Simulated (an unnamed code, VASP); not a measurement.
# AlN: VASP beside the unnamed code

File POSCAR:

```
AlN
1.0
    0.0000000000      2.0794345057      2.0794345057
    2.0794345057      0.0000000000      2.0794345057
    2.0794345057      2.0794345057      0.0000000000
Al N
1 1
Direct
    0.0000000000      0.0000000000      0.0000000000
    0.5000000000      0.5000000000      0.5000000000
```

The input INCAR.step1:

```
ALGO = Normal ; EDIFF = 1E-5
ENCUT = 520 ; GGA = PE
ISIF = 2 ; ISMEAR = 0
LASPH = T ; LREAL = F
LWAVE = T ; NBANDS = 11
NELM = 60 ; PREC = Accurate
SIGMA = 0.01
```

The input INCAR.step2:

```
ALGO = Normal ; EDIFF = 1E-7
ENCUT = 520 ; GGA = PE
HFSCREEN = 0.2079 ; ISIF = 2
ISMEAR = 0 ; ISTART = 1
LASPH = T ; LCHARG = T
LELF = T ; LHFCALC = T
LREAL = F ; LVHAR = T
LWAVE = F ; NBANDS = 11
NELM = 60 ; PREC = Accurate
PRECFOCK = Normal ; SIGMA = 0.01
```

The input KPOINTS:

```
k-points
0
Gamma
  8 8 8
```

Input for the unnamed code:

```yaml
crystal:
  lattice:
    - [0.0, 2.0794345057, 2.0794345057]
    - [2.0794345057, 0.0, 2.0794345057]
    - [2.0794345057, 2.0794345057, 0.0]
  atoms:
    - { symbol: Al, position: [0.0, 0.0, 0.0] }
    - { symbol: "N", position: [0.5, 0.5, 0.5] }
kpoints:
  mp_grid: { grid: [8, 8, 8] }
  band_path:
    path:
      - [0.0, 0.0, 0.0]
      - [0.5, 0.0, 0.5]
      - [0.625, 0.25, 0.625]
      - [0.375, 0.375, 0.75]
      - [0.5, 0.5, 0.5]
      - [0.5, 0.25, 0.75]
      - [0.0, 0.5, 0.5]
    npoints: 1
hamiltonian:
  xc: hse06
scf:
  occupations: { method: fixed }
  n_extra_bands: 4
output:
  forces: true
  stress: true
  eigenvalues: true
  write_density: true
  write_potential: true
  elf: true
  volumetric_format: npy
```

Change from the starting cell: hydrostatic strain +3.0%.

Alike in both runs: task single point; functional HSE06; k mesh 8 × 8 × 8; no spin polarisation.

|  | VASP | unnamed code |
| --- | --- | --- |
| version | VASP 6.6.1 | unnamed code |
| potentials or method | VASP PAW PBE potentials, release 64 (Al, N) | plane waves, PAW |
| plane-wave cutoff (eV) | 520 | 420 |
| occupations | gaussian, width 0.01 eV | fixed |
| valence electrons in the cell | 8 | 8 |

|  | VASP | unnamed code | unnamed code less VASP |
| --- | --- | --- | --- |
| gap on the k mesh at the Fermi level (eV) | 5.11 | 5.17 | +0.064 |
| pressure (GPa) | -21.9 | -22.0 | -0.09 |

The unnamed code's warnings: stress exchange threshold loose, stress scf threshold loose.

Cost of the runs:

- unnamed code: 24 s of wall time on 1 NVIDIA H100 GPU, with 2 threads of an AMD EPYC 7R13 (Zen 3).

Each time is that of a single run on a host shared with other jobs, which can slow it. A time includes anything else that the run computed. The unnamed code was a development build.
